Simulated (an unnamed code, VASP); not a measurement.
Two plane-wave programs on CsCl

```
Cs Cl
1.0
     4.45284    0.00000    0.00000
     0.00000    4.45284    0.00000
     0.00000    0.00000    4.45284
Cs Cl
1 1
Direct
  0.00000 0.00000 0.00000
  0.50000 0.50000 0.50000
```

Change from the starting cell: strain +0.080 along x and y, +0.080 along z, atoms carried along.

Alike in both runs: task single point; functional r2SCAN; k mesh 6 × 6 × 6; occupations gaussian, width 0.05 eV; no spin polarisation.

|  | VASP | unnamed code |
| --- | --- | --- |
| version | VASP 6.6.1 | unnamed code |
| potentials or method | VASP PAW PBE potentials, release 64 (Cs_sv, Cl) | scalar-relativistic, plane waves, PAW |
| plane-wave cutoff (eV) | 550 | 500 |
| valence electrons in the cell | 16 | 16 |

|  | VASP | unnamed code | unnamed code less VASP |
| --- | --- | --- | --- |
| gap on the k mesh at the Fermi level (eV) | 5.04 | 5.06 | +0.011 |
| least direct gap on the mesh (eV) | 5.06 | 5.07 | +0.010 |
| pressure (GPa) | -2.3 | -2.3 | 0.00 |

VASP's potentials were made for PBE, not for r2SCAN.

Neither program's run includes spin-orbit coupling.

Run times:

- unnamed code: 5.2 s of wall time on 1 thread of an Arm Neoverse V1, started by `dft run input.yaml --threads 1 --pin off --max-ram 2560MiB --backend cpu --events-out ev --progress --plain --runs-dir out`.

Each time is that of a single run on a shared host, so it is rough. A run may also have computed things that aren't shown. The unnamed code was a development build. These times show the scale of the cost.
